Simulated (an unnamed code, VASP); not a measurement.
# One calculation of MgFe3O, two programs

Contents of INCAR:

```
PREC     = Accurate       # precision mode
ENCUT    = 600            # plane-wave cutoff, eV
EDIFF    = 1E-7           # SCF threshold, eV
ISMEAR   = 0              # smearing method
SIGMA    = 0.1            # smearing width, eV
LREAL    = False          # projectors in reciprocal space
LASPH    = True           # aspherical terms in the spheres
NELM     = 150            # most SCF steps
ALGO     = Normal         # electronic algorithm
ISIF     = 3              # what is computed and relaxed
LWAVE    = False          # write WAVECAR
LCHARG   = False          # write CHGCAR
ISPIN    = 2              # spin polarisation
MAGMOM   = 0 4 4 4 0      # initial moments
LORBIT   = 11             # projections on sites
LMAXMIX  = 4              # l up to which the mixer works
GGA      = PE             # functional
IBRION   = 2              # ionic algorithm
NSW      = 90             # ionic steps
EDIFFG   = -0.04          # ionic threshold
```

Contents of KPOINTS:

```
Automatic mesh
0
Gamma
  4 4 4
```

File POSCAR:

```
MgFe3O
1.0
    3.7608705700      0.0000000000      0.0000000000
    0.0000000000      3.7608705700      0.0000000000
    0.0000000000      0.0000000000      3.7608705700
Mg Fe O
1 3 1
Direct
    0.5000000000      0.5000000000      0.5000000000
    0.0000000000      0.5000000000      0.5000000000
    0.5000000000      0.0000000000      0.5000000000
    0.5000000000      0.5000000000      0.0000000000
    0.0000000000      0.0000000000      0.0000000000
```

Input for the unnamed code:

```yaml
crystal:
  lattice:
    - [3.76087057, 0.0, 0.0]
    - [0.0, 3.76087057, 0.0]
    - [0.0, 0.0, 3.76087057]
  atoms:
    - { symbol: Mg, position: [0.5, 0.5, 0.5] }
    - { symbol: Fe, position: [0.0, 0.5, 0.5], spin: 4.0 }
    - { symbol: Fe, position: [0.5, 0.0, 0.5], spin: 4.0 }
    - { symbol: Fe, position: [0.5, 0.5, 0.0], spin: 4.0 }
    - { symbol: O, position: [0.0, 0.0, 0.0] }
basis:
  ecutwfc: 420
kpoints:
  mp_grid: { grid: [4, 4, 4] }
hamiltonian:
  xc: pbe
scf:
  occupations: { method: gaussian, width: 0.1 }
  lower_state_search: "off"
output:
  forces: true
  stress: true
  eigenvalues: true
  populations: true
magnetization:
  spin_polarized: true
relax:
  adjacent_minimum: "off"
  f_tol: 0.04
  max_steps: 70
  cell: { stress_tol: 0.4 }
```

Change from the starting cell: species swapped into the KCdF3 type (Pm-3m, No. 221).

Alike in both runs: task relaxation of cell and atoms; functional PBE; k mesh 4 × 4 × 4; occupations gaussian, width 0.1 eV; collinear spin.

|  | VASP | unnamed code |
| --- | --- | --- |
| version | VASP 6.6.1 | unnamed code |
| potentials or method | VASP PAW PBE potentials, release 64 (Mg, Fe, O), cutoff 600 eV | scalar-relativistic, plane waves, PAW |
| valence electrons in the cell | 32 | 64 |

The unnamed code gave:

* gap on the k mesh at the Fermi level, each at its own relaxed structure (eV): none
* net moment per atom (μB): 1.85
* size of the moment on the site where the two differ most (μB): 2.82
* relaxed volume (Å³/atom): 18.11
* relaxed cell length with the largest relative difference (Å): 4.490

Problem. Estimate VASP's values.

Solution. gap on the k mesh at the Fermi level, each at its own relaxed structure (eV): none; net moment per atom (μB): 1.84; size of the moment on the site where the two differ most (μB): 2.91; relaxed volume (Å³/atom): 17.95; relaxed cell length with the largest relative difference (Å): 4.477.

Site moments also hang on the region over which each program counts them. A gap of «none» marks a metal or a gap that the smearing closes. VASP's potentials hold 32 valence electrons a cell and the unnamed code's 64, so a difference there can come from the potentials and not from the codes.

The k mesh is coarse, so the values compare programs but aren't converged. Noted on VASP's run: the volume moved by over 15 %.

How long it took:

|  | unnamed code | VASP |
| --- | --- | --- |
| wall time | 100 s | not given |
| run on | 1 thread | 1 core |
| processor | AMD EPYC (Zen 3) | Intel Xeon 8259CL |
| launch command | `dft run input.yaml --threads 1 --pin off --max-ram 2560MiB --backend cpu --events-out ev --progress --plain --runs-dir out` | `mpirun -np 1 vasp_std > vasp.out` |

Each run was timed once on a shared host, so it is rough. The unnamed code's time covers its whole relaxation, of 10 steps. The unnamed code was a development build. These times show the scale of the cost.
